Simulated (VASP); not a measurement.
Crystal: Ni.

```xyz
1
Lattice="-1.3985 1.3985 1.3985 1.3985 -1.3985 1.3985 1.3985 1.3985 -1.3985" Properties=species:S:1:pos:R:3 pbc="T T T"
Ni    0.0000    0.0000    0.0000
```

```yaml
Program: VASP 6.6.1
Task: relaxation of cell and atoms
Functional: BLYP
Potentials_or_basis: VASP PAW PBE potentials, release 64 (Ni)
Cutoff: 600 eV
k_mesh: 16 × 16 × 16
Occupations: fermi-dirac, width 0.1 eV
Spin: no spin polarisation
```

At the start: pressure 9.2 GPa; volume 10.94 Å³/atom.

**Question.** Where does the relaxation end?

**Answer.** Over 3 steps the energy falls by 15.0 meV/atom and the volume is 11.50 Å³/atom (+5.1 %); space group Im-3m (No. 229, to 0.05 Å).

Step by step:
```tsv
step	energy change (eV)	largest force (eV/Å)	pressure (GPa)	volume (Å³)
1	0.0000	0.0000	9.15	10.94
2	-0.0061	0.0000	-5.90	11.96
3	-0.0150	0.0000	-0.04	11.50
```

Final structure:
```yaml
crystal:
  lattice:
    - [-1.42176, 1.42176, 1.42176]
    - [1.42176, -1.42176, 1.42176]
    - [1.42176, 1.42176, -1.42176]
  atoms:
    - { symbol: Ni, position: [0.00000, 0.00000, 0.00000] }
```

Caveat: the PAW data sets were made with another functional, which shifts forces and pressure a little; the run has no spin polarisation.

Timing: the BLYP cell relaxation behind this took 57 s on one MPI rank of Intel Xeon 8259CL. Launch command: `mpirun -np 1 vasp_std > vasp.out`. The host was shared, so the time is rough.
